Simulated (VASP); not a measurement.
Wanted: the native input for a VASP 6.6.1 run.

```
Task                   : single point
Functional             : PBE
Potentials or basis    : VASP PAW PBE potentials, release 64 (Cd_sv_GW, F)
Cutoff                 : 700 eV
k mesh                 : 6 × 6 × 4
Occupations            : gaussian, width 0.1 eV
Spin                   : no spin polarisation
Dipole correction      : no
Further INCAR settings : ALGO = Normal; EDIFF = 1e-06; NBANDS = 24
```

The structure of CdF2 lies in POSCAR:

```
CdF2
1.0
    3.2265376591      0.0048284736     -0.0078520880
    1.6068971404      2.7958165859     -0.0247546261
    0.5272493997      0.3554244692      5.5637141954
Cd F
1 2
Direct
    0.5000000000      0.5000000000      0.0000000000
    0.8112226784      0.8097913537      0.2128468127
    0.1887773216      0.1902086463      0.7871531873
```

One way to write it, as run:

INCAR

```
SYSTEM = CdF2
ALGO     = Normal         ! electronic algorithm
EDIFF    = 1E-6           ! SCF threshold, eV
ENCUT    = 700            ! plane-wave cutoff, eV
GGA      = PE             ! functional
GGA_COMPAT= .False.      
ISIF     = 2              ! what is computed and relaxed
ISMEAR   = 0              ! smearing method
LASPH    = .True.         ! aspherical terms in the spheres
LCHARG   = .False.        ! write CHGCAR
LREAL    = .False.        ! projectors in reciprocal space
LWAVE    = .False.        ! write WAVECAR
NBANDS   = 24             ! bands
NELM     = 120            ! most SCF steps
PREC     = Accurate       ! precision mode
SIGMA    = 0.1            ! smearing width, eV
```

KPOINTS

```
k-points
0
Gamma
  6 6 4
  0 0 0
```

Potentials or basis: VASP PAW PBE potentials, release 64 (Cd_sv_GW, F).

Command:

```sh
$ cat potpaw_PBE.64/Cd_sv_GW/POTCAR potpaw_PBE.64/F/POTCAR > POTCAR
$ mpirun -np 1 vasp_std > vasp.out
```

Results of the run:

| Quantity | Value |
| --- | --- |
| Pressure | 9.3 GPa |
| Largest force | 0.256 eV/Å |
| Band gap on the k mesh | 3.59 eV (least direct gap 3.60 eV) |

Caveat: the stress differs along the axes, from 2 to 13 GPa.

It took 88 s on 1 thread of Intel(R) Xeon(R) Platinum 8488C (Sapphire Rapids), on a shared host, peak memory 0.29 GiB.
